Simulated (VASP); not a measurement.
# Ti3Al (P6_3/mmc) in VASP: single point with PBEsol

Aim: the single point of Ti3Al with PBEsol.

Everything below comes from runs of VASP 6.6.1. Logs are shortened: lines on timing, memory, paths and dates and some standing lists are left out, and cuts for length are marked.

## Step 1: The cell of the first run

Symmetry: P6_3/mmc, No. 194, hexagonal system. Conventional cell: a = 5.687 Å, b = 5.687 Å, c = 4.607 Å, α = 90.00°, β = 90.00°, γ = 120.00°. Ti (site symmetry mm2) has 8 Ti at 2.79 to 2.89 Å and 4 Al at 2.81 to 2.84 Å within 3.7 Å. Al (site symmetry -6m2) has 12 Ti at 2.81 to 2.84 Å within 3.7 Å.

## Step 2: Single point, PBEsol

File INCAR:

```
SYSTEM = Ti3Al
PREC = Accurate
ENCUT = 520
EDIFF = 1E-6
ISMEAR = 0
SIGMA = 0.1
LREAL = .FALSE.
LASPH = .TRUE.
NELM = 60
ALGO = Fast
ISIF = 2
LWAVE = .FALSE.
LCHARG = .TRUE.
GGA = PS
LELF = .TRUE.
LVHAR = .TRUE.
NBANDS = 49
```

File KPOINTS:

```
regular mesh
0
G
  9 9 8
  0 0 0
```

File POSCAR:

```
Ti3Al
1.0
    5.6871295772      0.0000000000      0.0000000000
   -2.8435647886      4.9251986885      0.0000000000
    0.0000000000      0.0000000000      4.6071798847
Ti Al
6 2
Direct
    0.8303365645      0.6606731289      0.2500000000
    0.1696634355      0.8303365645      0.7500000000
    0.3393268711      0.1696634355      0.2500000000
    0.1696634355      0.3393268711      0.7500000000
    0.8303365645      0.1696634355      0.2500000000
    0.6606731289      0.8303365645      0.7500000000
    0.3333333333      0.6666666667      0.2500000000
    0.6666666667      0.3333333333      0.7500000000
```

Potentials or basis: VASP PAW PBE potentials, release 64 (Ti_sv, Al).

The run is started by

```
> cat potpaw_PBE.64/Ti_sv/POTCAR potpaw_PBE.64/Al/POTCAR > POTCAR
> mpirun -np 1 vasp_std > vasp.out
```

OUTCAR:

```text
SYSTEM = Ti3Al
   PREC = Accurate
   ENCUT = 520
   EDIFF = 1E-6
   ISMEAR = 0
   LREAL = .FALSE.
   LASPH = .TRUE.
   NELM = 60
   ISIF = 2
   GGA = PS

 ion  position               nearest neighbor table
   1  0.830  0.661  0.250-   3 2.79   5 2.79   8 2.81   8 2.81   7 2.84   7 2.84   2 2.85   2 2.85
                             6 2.85   6 2.85   5 2.89   3 2.89
   2  0.170  0.830  0.750-   6 2.79   4 2.79   7 2.81   7 2.81   8 2.84   8 2.84   1 2.85   1 2.85
                             3 2.85   3 2.85   6 2.89   4 2.89
   3  0.339  0.170  0.250-   5 2.79   1 2.79   8 2.81   8 2.81   7 2.84   7 2.84   2 2.85   2 2.85
                             4 2.85   4 2.85   5 2.89   1 2.89
   4  0.170  0.339  0.750-   2 2.79   6 2.79   7 2.81   7 2.81   8 2.84   8 2.84   5 2.85   5 2.85
                             3 2.85   3 2.85   2 2.89   6 2.89
   5  0.830  0.170  0.250-   3 2.79   1 2.79   8 2.81   8 2.81   7 2.84   7 2.84   4 2.85   4 2.85
                             6 2.85   6 2.85   3 2.89   1 2.89
   6  0.661  0.830  0.750-   2 2.79   4 2.79   7 2.81   7 2.81   8 2.84   8 2.84   5 2.85   5 2.85
                             1 2.85   1 2.85   2 2.89   4 2.89
   7  0.333  0.667  0.250-   2 2.81   2 2.81   6 2.81   6 2.81   4 2.81   4 2.81   1 2.84   3 2.84
                             5 2.84   5 2.84   1 2.84   3 2.84
   8  0.667  0.333  0.750-   5 2.81   5 2.81   3 2.81   3 2.81   1 2.81   1 2.81   4 2.84   6 2.84
                             2 2.84   2 2.84   4 2.84   6 2.84

  LATTYP: Found a hexagonal cell.
 ALAT       =     5.6871295772
 C/A-ratio  =     0.8101063677

  Lattice vectors:

 A1 = (   5.6871295772,   0.0000000000,   0.0000000000)
 A2 = (  -2.8435647886,   4.9251986885,   0.0000000000)
 A3 = (   0.0000000000,   0.0000000000,   4.6071798847)

Analysis of symmetry for initial positions (statically):
=====================================================================
 Subroutine PRICEL returns:
 Original cell was already a primitive cell.

 Routine SETGRP: Setting up the symmetry group for a
 hexagonal supercell.

 Subroutine GETGRP returns: Found 24 space group operations
 (whereof 12 operations were pure point group operations)
 out of a pool of 24 trial point group operations.

The static configuration has the point symmetry D_3d.
 The point group associated with its full space group is D_6h.

Analysis of symmetry for dynamics (positions and initial velocities):
=====================================================================
 Subroutine PRICEL returns:
 Original cell was already a primitive cell.

 Routine SETGRP: Setting up the symmetry group for a
 hexagonal supercell.

 Subroutine GETGRP returns: Found 24 space group operations
 (whereof 12 operations were pure point group operations)
 out of a pool of 24 trial point group operations.

The dynamic configuration has the point symmetry D_3d.
 The point group associated with its full space group is D_6h.

 Subroutine INISYM returns: Found 24 space group operations
 (whereof 12 operations are pure point group operations),
 and found     1 'primitive' translations

----------------------------------------------------------------------------------------

                                     Primitive cell

  volume of cell :     129.0482

  direct lattice vectors                    reciprocal lattice vectors
     5.687129577  0.000000000  0.000000000     0.175835628  0.101518747  0.000000000
    -2.843564789  4.925198689  0.000000000     0.000000000  0.203037494  0.000000000
     0.000000000  0.000000000  4.607179885     0.000000000  0.000000000  0.217052519

  length of vectors
     5.687129577  5.687129577  4.607179885     0.203037494  0.203037494  0.217052519

  position of ions in fractional coordinates (direct lattice)
     0.830336565  0.660673129  0.250000000
     0.169663435  0.830336565  0.750000000
     0.339326871  0.169663435  0.250000000
     0.169663435  0.339326871  0.750000000
     0.830336565  0.169663435  0.250000000
     0.660673129  0.830336565  0.750000000
     0.333333333  0.666666667  0.250000000
     0.666666667  0.333333333  0.750000000

  ion indices of the primitive-cell ions
   primitive index   ion index
                 1           1
                 2           2
                 3           3
                 4           4
                 5           5
                 6           6
                 7           7
                 8           8

----------------------------------------------------------------------------------------

 KPOINTS: regular mesh

Automatic generation of k-mesh.
 Grid dimensions read from file:
 generate k-points for:    9    9    8

 Generating k-lattice:

  Cartesian coordinates                     Fractional coordinates (reciprocal lattice)
     0.019537292  0.011279861  0.000000000     0.111111111  0.000000000  0.000000000
     0.000000000  0.022559722  0.000000000     0.000000000  0.111111111  0.000000000
     0.000000000  0.000000000  0.027131565     0.000000000  0.000000000  0.125000000

  Length of vectors
     0.022559722  0.022559722  0.027131565

  Shift w.r.t. Gamma in fractional coordinates (k-lattice)
     0.000000000  0.000000000  0.000000000

 Subroutine IBZKPT returns following result:
 ===========================================

 Found     60 irreducible k-points:

 Following reciprocal coordinates:
            Coordinates               Weight
  0.000000  0.000000  0.000000      1.000000
  0.111111  0.000000  0.000000      6.000000
  0.222222  0.000000  0.000000      6.000000
  0.333333  0.000000  0.000000      6.000000
  0.444444  0.000000  0.000000      6.000000
  0.111111  0.111111  0.000000      6.000000
[... 16 lines left out ...]
  0.333333  0.222222  0.125000     24.000000
  0.333333  0.333333  0.125000      4.000000
 [... further k-points ...]
   k-points           NKPTS =     60   k-points in BZ     NKDIM =     60   number of bands    NBANDS=     49
   number of dos      NEDOS =    301   number of ions     NIONS =      8
   total plane-waves  NPLWV =  63504
   dimension x,y,z NGX =    42 NGY =   42 NGZ =   36
   dimension x,y,z NGXF=    84 NGYF=   84 NGZF=   72
   ions per type =               6   2
   NGX,Y,Z   is equivalent  to a cutoff of  12.28, 12.28, 12.99 a.u.
   NGXF,Y,Z  is equivalent  to a cutoff of  24.55, 24.55, 25.98 a.u.
 SYSTEM =  Ti3Al
   PREC   = accura    normal or accurate (medium, high low for compatibility)
   ISTART =      0    job   : 0-new  1-cont  2-samecut
   ICHARG =      2    charge: 1-file 2-atom 10-const
   ISPIN  =      1    spin polarized calculation?
   LNONCOLLINEAR =      F non collinear calculations
   LSORBIT =      F    spin-orbit coupling
   LASPH  =      T    aspherical Exc in radial PAW
   ENCUT  =  520.0 eV  38.22 Ry    6.18 a.u.  10.57 10.57  8.57*2*pi/ulx,y,z
   NELM   =     60;   NELMIN=  2; NELMDL= -5     # of ELM steps
   EDIFF  = 0.1E-05   stopping-criterion for ELM
   LREAL  =      F    real-space projection
[... 7 lines left out ...]
   TEBEG  =    0.0;   TEEND  =   0.0 temperature during run
   PSTRESS=    0.0 pullay stress
   NELECT =      78.0000    total number of electrons
   NUPDOWN=      -1.0000    fix difference up-down
   EMIN   =  10.00;   EMAX   =-10.00  energy-range for DOS
   EFERMI =   0.00;   METHOD = LEGACY
   ISMEAR =     0;   SIGMA  =   0.10  broadening in eV -4-tet -1-fermi 0-gaus
   EFERMI_NEDOS =   21; number of points for ismear=-14 and -15
   IALGO  =     68    algorithm
   IMIX   =      4    mixing-type and parameters
     AMIX     =   0.40;   BMIX     =  1.00
     AMIX_MAG =   1.60;   BMIX_MAG =  1.00
  volume/ion in A,a.u.               =      16.13       108.86
  Fermi-wavevector in a.u.,A,eV,Ry     =   1.384169  2.615700 26.067714  1.915923
  Thomas-Fermi vector in A             =   2.508698
   LORBIT       =      0    0 simple, 1 ext, 2 COOP (PROOUT), +10 PAW based schemes
   GGA     = PS    functional components
   LHFCALC =     F    Hartree Fock is set to
   AEXX    =    0.0000 exact exchange contribution
   IVDW    =     0    specifies the selected vdW correction
   LEPSILON=     F    determine dielectric tensor
   LRPA    =     F    only Hartree local field effects (RPA)
 non-spin polarized calculation
 RMM-DIIS sequential band-by-band and
 Gauss-broadening in eV      SIGMA  =   0.10
  energy-cutoff  :      520.00
  volume of cell :      129.05
 maximum number of plane-waves:      3501
   NGX = 21   NGY = 21   NGZ = 17

 number of electron      78.0000025 magnetization

 Free energy of the ion-electron system (eV)
  ---------------------------------------------------
  ext. energy  EPLUGINS =         0.00000000
  ---------------------------------------------------
  free energy    TOTEN  =       -60.50671812 eV

  energy without entropy =      -60.48153765  energy(sigma->0) =      -60.49412789

 E-fermi :   8.4471     XC(G=0): -11.5811

 val. band max:        8.4399753565   @ k =   0.2222   0.1111   0.5000
 cond. band min:       8.4662261036   @ k =   0.2222   0.2222   0.3750
 fundamental gap:      0.0262507470
 Fermi energy:         8.4470948314

 k-point     1 :       0.0000    0.0000    0.0000
  band No.  band energies     occupation
      1     -47.8546      2.00000
      2     -47.7466      2.00000
      3     -47.7443      2.00000
      4     -47.7443      2.00000
      5     -47.6925      2.00000
      6     -47.6925      2.00000
[... 41 lines left out ...]
     48      10.6876      0.00000
     49      10.9109      0.00000

 k-point     2 :       0.1111    0.0000    0.0000
  band No.  band energies     occupation
      1     -47.8517      2.00000
      2     -47.7486      2.00000
      3     -47.7447      2.00000
      4     -47.7444      2.00000
      5     -47.6930      2.00000
      6     -47.6924      2.00000
[... 41 lines left out ...]
     48      10.7567      0.00000
     49      10.8770      0.00000

 k-point     3 :       0.2222    0.0000    0.0000
  band No.  band energies     occupation
      1     -47.8434      2.00000
      2     -47.7588      2.00000
      3     -47.7446      2.00000
      4     -47.7413      2.00000
      5     -47.6947      2.00000
      6     -47.6922      2.00000
[... 41 lines left out ...]
     48      10.8111      0.00000
     49      11.0357      0.00000

 k-point     4 :       0.3333    0.0000    0.0000
  band No.  band energies     occupation
      1     -47.8307      2.00000
      2     -47.7735      2.00000
      3     -47.7448      2.00000
      4     -47.7367      2.00000
      5     -47.6975      2.00000
      6     -47.6919      2.00000
[... 977 lines left out ...]
     48      10.5315      0.00000
     49      10.8032      0.00000

 k-point    23 :       0.3333    0.2222    0.1250
  band No.  band energies     occupation
      1     -47.8070      2.00000
      2     -47.7816      2.00000
      3     -47.7667      2.00000
      4     -47.7176      2.00000
      5     -47.7033      2.00000
      6     -47.6993      2.00000
[... 41 lines left out ...]
     48      10.3723      0.00000
     49      10.7954      0.00000

 k-point    24 :       0.3333    0.3333    0.1250
  band No.  band energies     occupation
      1     -47.8004      2.00000
      2     -47.7785      2.00000
      3     -47.7785      2.00000
      4     -47.7082      2.00000
      5     -47.7082      2.00000
      6     -47.7017      2.00000
[... 41 lines left out ...]
     48      10.4065      0.00000
     49      10.6584      0.00000

 [... further k-points ...]
[... 5 lines left out ...]
  --------------------------------------------------------------------------------------
  -------------------------------------------------------------------------------------
  Total        0.0252304      0.0252304      0.0697226      0.0000000     -0.0000000      0.0000000
  in kB        0.3132440      0.3132440      0.8656297      0.0000000     -0.0000000      0.0000000
  external PRESSURE =       0.4973725 kB  Pullay stress =       0.0000000 kB

 VOLUME and BASIS-vectors are now :
 -----------------------------------------------------------------------------
  energy-cutoff  :      520.00
  volume of cell :      129.05
      direct lattice vectors                 reciprocal lattice vectors
     5.687129577  0.000000000  0.000000000     0.175835628  0.101518747  0.000000000
    -2.843564789  4.925198689  0.000000000     0.000000000  0.203037494  0.000000000
     0.000000000  0.000000000  4.607179885     0.000000000  0.000000000  0.217052519

 POSITION                                       TOTAL-FORCE (eV/Angst)
 -----------------------------------------------------------------------------------
      2.84356      3.25395      1.15179        -0.000000      0.008087      0.000000
     -1.39622      4.08957      3.45538        -0.007004      0.004044      0.000000
      1.44735      0.83563      1.15179        -0.007004     -0.004044      0.000000
     -0.00000      1.67125      3.45538        -0.000000     -0.008087     -0.000000
      4.23978      0.83563      1.15179         0.007004     -0.004044     -0.000000
      1.39622      4.08957      3.45538         0.007004      0.004044      0.000000
     -0.00000      3.28347      1.15179        -0.000000      0.000000      0.000000
      2.84356      1.64173      3.45538        -0.000000     -0.000000      0.000000
 -----------------------------------------------------------------------------------
    total drift:                               -0.000000      0.000000     -0.000000

  FREE ENERGIE OF THE ION-ELECTRON SYSTEM (eV)
  ---------------------------------------------------
  free  energy   TOTEN  =       -60.5067181184 eV

  energy  without entropy=      -60.4815376522  energy(sigma->0) =      -60.49412789
```

Run time: 9.2 min. Hardware: 1 thread of AMD EPYC 9R45 (Zen 5), shared host; peak memory 0.39 GiB.

What came out:

| Property | Result |
| --- | --- |
| Free energy | -60.5067 eV |
| Pressure | 0.0 GPa |
| Largest force | 0.008 eV/Å |
| Band gap on the k mesh | zero (bands 39 and 40 overlap by 0.26 eV) |

Forces in eV/Å, atoms in the order of the input:
```
Ti   0.000  0.008  0.000
Ti  -0.007  0.004  0.000
Ti  -0.007 -0.004  0.000
Ti   0.000 -0.008  0.000
Ti   0.007 -0.004  0.000
Ti   0.007  0.004  0.000
Al   0.000  0.000  0.000
Al   0.000  0.000  0.000
```

Caveat: the PAW data sets were made with another functional, which shifts forces and pressure a little.

The gap in the log of VASP goes by the Fermi energy; the results here count the filled bands.